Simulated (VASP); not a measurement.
# TaPtBr6 (Fm-3m) in VASP: a series of runs, part 2 of 2

VASP 6.6.1.

**3. Single point, PBE**

This run uses another cell than the first one, of 36.14 Å³/atom.

Input file INCAR:

```
SYSTEM = TaPtBr6
ALGO = Normal
EDIFF = 1E-6
ENCUT = 520
GGA = PE
ISIF = 2
ISMEAR = 0
LASPH = .TRUE.
LCHARG = .FALSE.
LREAL = .FALSE.
LWAVE = .FALSE.
NBANDS = 42
NELM = 80
PREC = Accurate
SIGMA = 0.1
```

Input file KPOINTS:

```
k-points
0
G
  6 6 6
  0 0 0
```

Input file POSCAR:

```
TaPtBr6
1.0
    0.0000000000      5.2481878122      5.2481878122
    5.2481878122      0.0000000000      5.2481878122
    5.2481878122      5.2481878122      0.0000000000
Ta Pt Br
1 1 6
Direct
    0.5000000000      0.5000000000      0.5000000000
    0.0000000000      0.0000000000      0.0000000000
    0.2574423449      0.2574423449      0.7425576551
    0.7425576551      0.7425576551      0.2574423449
    0.7425576551      0.2574423449      0.2574423449
    0.2574423449      0.7425576551      0.7425576551
    0.2574423449      0.7425576551      0.2574423449
    0.7425576551      0.2574423449      0.7425576551
```

Potentials or basis: VASP PAW PBE potentials, release 64 (Ta_pv, Pt, Br).

On the command line:

```sh
> cat potpaw_PBE.64/Ta_pv/POTCAR potpaw_PBE.64/Pt/POTCAR potpaw_PBE.64/Br/POTCAR > POTCAR
> mpirun -np 1 vasp_std > vasp.out
```

It took 2.6 min on 1 thread of AMD EPYC 9R45 (Zen 5), shared host; peak memory 0.5 GiB.

It converged, with:

* Free energy: -30.8940 eV
* Pressure: 0.0 GPa
* Largest force: 0.013 eV/Å
* Band gap on the k mesh: zero (an odd number of electrons rules out a gap without spin polarisation)

Forces in eV/Å, atoms in the order of the input:
```
Ta   0.000  0.000  0.000
Pt   0.000  0.000  0.000
Br   0.000  0.000 -0.013
Br   0.000  0.000  0.013
Br  -0.013  0.000  0.000
Br   0.013  0.000  0.000
Br   0.000 -0.013  0.000
Br   0.000  0.013  0.000
```

Levels at points of the mesh, in eV from the Fermi level:
```tsv
k point	band 29	band 30	band 31	band 32	band 33	band 34	band 35	band 36
(0.00, 0.00, 0.00)	-1.16	-1.16	-0.84	-0.84	1.00	1.00	1.00	1.16
(0.50, 0.00, 0.00)	-0.97	-0.97	0.35	0.35	0.81	0.98	0.98	3.12
(0.50, 0.50, 0.00)	-0.84	-0.84	-0.62	-0.62	0.73	1.00	1.29	1.29
```

Caveat: spin-orbit coupling is left out, which moves the levels of the heavy elements; an odd number of electrons without spin polarisation forces a metal; a magnetic or distorted state may lie lower.

**4. Relaxation of cell and atoms, PBE**

This run uses another cell than the first one, of 36.53 Å³/atom.

Input file INCAR:

```
PREC = Accurate
ENCUT = 600
EDIFF = 1E-6
ISMEAR = 0
SIGMA = 0.1
LREAL = False
LASPH = True
NELM = 80
ALGO = Normal
ISIF = 3
LWAVE = False
LCHARG = False
GGA = PE
IBRION = 2
NSW = 100
EDIFFG = -0.01
```

Input file KPOINTS:

```
Automatic mesh
0
Gamma
  6 6 6
```

Input file POSCAR:

```
TaPtBr6
1.0
    0.0000000000      5.2669146311      5.2669146311
    5.2669146311      0.0000000000      5.2669146311
    5.2669146311      5.2669146311      0.0000000000
Ta Pt Br
1 1 6
Direct
    0.5000000000      0.5000000000      0.5000000000
    0.0000000000      0.0000000000      0.0000000000
    0.2578332758      0.2578332758      0.7421667242
    0.7421667242      0.7421667242      0.2578332758
    0.7421667242      0.2578332758      0.2578332758
    0.2578332758      0.7421667242      0.7421667242
    0.2578332758      0.7421667242      0.2578332758
    0.7421667242      0.2578332758      0.7421667242
```

Potentials or basis: VASP PAW PBE potentials, release 64 (Ta_pv, Pt, Br).

On the command line:

```sh
> cat potpaw_PBE.64/Ta_pv/POTCAR potpaw_PBE.64/Pt/POTCAR potpaw_PBE.64/Br/POTCAR > POTCAR
> mpirun -np 1 vasp_std > vasp.out
```

OUTCAR:

```text
PREC = Accurate
   ENCUT = 600
   EDIFF = 1E-6
   ISMEAR = 0
   LREAL = False
   LASPH = True
   NELM = 80
   ISIF = 3
   GGA = PE
   IBRION = 2
   NSW = 100
   EDIFFG = -0.01

 ion  position               nearest neighbor table
   1  0.500  0.500  0.500-   3 2.55   4 2.55   5 2.55   6 2.55   7 2.55   8 2.55
   2  0.000  0.000  0.000-   3 2.72   4 2.72   5 2.72   6 2.72   7 2.72   8 2.72
   3  0.258  0.258  0.742-   1 2.55   2 2.72
   4  0.742  0.742  0.258-   1 2.55   2 2.72
   5  0.742  0.258  0.258-   1 2.55   2 2.72
   6  0.258  0.742  0.742-   1 2.55   2 2.72
   7  0.258  0.742  0.258-   1 2.55   2 2.72
   8  0.742  0.258  0.742-   1 2.55   2 2.72

  LATTYP: Found a face centered cubic cell.
 ALAT       =    10.5338292622
[... 191 lines left out ...]
  --------------------------------------------------------------------------------------
  -------------------------------------------------------------------------------------
  Total       -0.6644078     -0.6644078     -0.6644078     -0.0000000     -0.0000000      0.0000000
  in kB       -3.6428933     -3.6428933     -3.6428933     -0.0000000     -0.0000000      0.0000000
  external PRESSURE =      -3.6428933 kB  Pullay stress =       0.0000000 kB
[... 155 lines left out ...]
--------------------------------------- Ionic step        5  -------------------------------------------

 number of electron      62.9999993 magnetization

 Free energy of the ion-electron system (eV)
  ---------------------------------------------------
  ext. energy  EPLUGINS =         0.00000000
  ---------------------------------------------------
  free energy    TOTEN  =       -30.89440346 eV

  energy without entropy =      -30.86462243  energy(sigma->0) =      -30.87951294

 E-fermi :   0.2990     XC(G=0):  -7.4710

 val. band max:        0.2095112610   @ k =   0.3333   0.1667   0.0000
 cond. band min:       0.3088338124   @ k =   0.5000   0.3333   0.1667
 fundamental gap:      0.0993225514
 Fermi energy:         0.2990177495

 k-point     1 :       0.0000    0.0000    0.0000
  band No.  band energies     occupation
      1     -35.9298      2.00000
      2     -35.9298      2.00000
      3     -35.9298      2.00000
      4     -15.1359      2.00000
      5     -14.4284      2.00000
      6     -14.4284      2.00000
[... 664 lines left out ...]
  FREE ENERGIE OF THE ION-ELECTRON SYSTEM (eV)
  ---------------------------------------------------
  free  energy   TOTEN  =       -30.8944034566 eV

  energy  without entropy=      -30.8646224328  energy(sigma->0) =      -30.87951294

 reached required accuracy - stopping structural energy minimisation
```

It took 9.5 min on 1 thread of AMD EPYC 9R45 (Zen 5), shared host; peak memory 0.62 GiB.

Results:

* Free energy: -30.8944 eV
* Relaxed volume: 36.13 Å³/atom
* Relaxed cell: a = 7.421 Å, b = 7.421 Å, c = 7.421 Å, α = 60.00°, β = 60.00°, γ = 60.00°
* Space group after relaxing (to 0.1 Å): Fm-3m (No. 225)
* Energy gained by relaxing: 0.5 meV/atom
* Ionic steps: 5
* Pressure after relaxing: 0.0 GPa
* Band gap on the k mesh: zero (an odd number of electrons rules out a gap without spin polarisation)

The path:
```tsv
step	energy change (eV)	largest force (eV/Å)	pressure (GPa)	volume (Å³)
1	0.0000	0.0060	-0.36	292.21
2	-0.0025	0.0786	0.15	288.71
3	-0.0029	0.0581	0.01	289.68
4	-0.0036	0.0268	0.00	289.32
5	-0.0038	0.0002	0.00	289.01
```

Final structure:
```
Ta Pt Br
1.0
     0.00000    5.24763    5.24763
     5.24763    0.00000    5.24763
     5.24763    5.24763    0.00000
Ta Pt Br
1 1 6
Cartesian
  5.2476 5.2476 5.2476
  0.0000 0.0000 0.0000
  5.2476 5.2476 2.7009
  5.2476 5.2476 7.7944
  2.7009 5.2476 5.2476
  7.7944 5.2476 5.2476
  5.2476 2.7009 5.2476
  5.2476 7.7944 5.2476
```

Caveat: spin-orbit coupling is left out, which moves the levels of the heavy elements; an odd number of electrons without spin polarisation forces a metal; a magnetic or distorted state may lie lower.

**5. Overview**

| task | cell | k mesh | cutoff (eV) | gap on the mesh (eV) | pressure (GPa) | largest force (eV/Å) |
| --- | --- | --- | --- | --- | --- | --- |
| single point | a = 7.525 Å, angles 60.0°, 8 atoms, atomic positions A | 4 × 4 × 4 | 520 | none | -2.7 | 1.62 |
| single point | a = 7.422 Å, angles 60.0°, 8 atoms, atomic positions B | 6 × 6 × 6 | 520 | none | 0.0 | 0.01 |
| relaxation of cell and atoms | relaxed from a = 7.449 Å, angles 60.0°, 8 atoms, atomic positions C | 6 × 6 × 6 | 600 | none | 0.0 | - |

Alike in all rows: level PBE; potentials or basis VASP PAW PBE potentials, release 64 (Ta_pv, Pt, Br); no spin polarisation; smearing gaussian 0.1 eV.

Caveats: spin-orbit coupling is left out, which moves the levels of the heavy elements; an odd number of electrons without spin polarisation forces a metal; a magnetic or distorted state may lie lower.

Total energies depend on the potentials used, so only differences within one code and one set of settings carry meaning.

The gap in the log of VASP goes by the Fermi energy; the results here count the filled bands.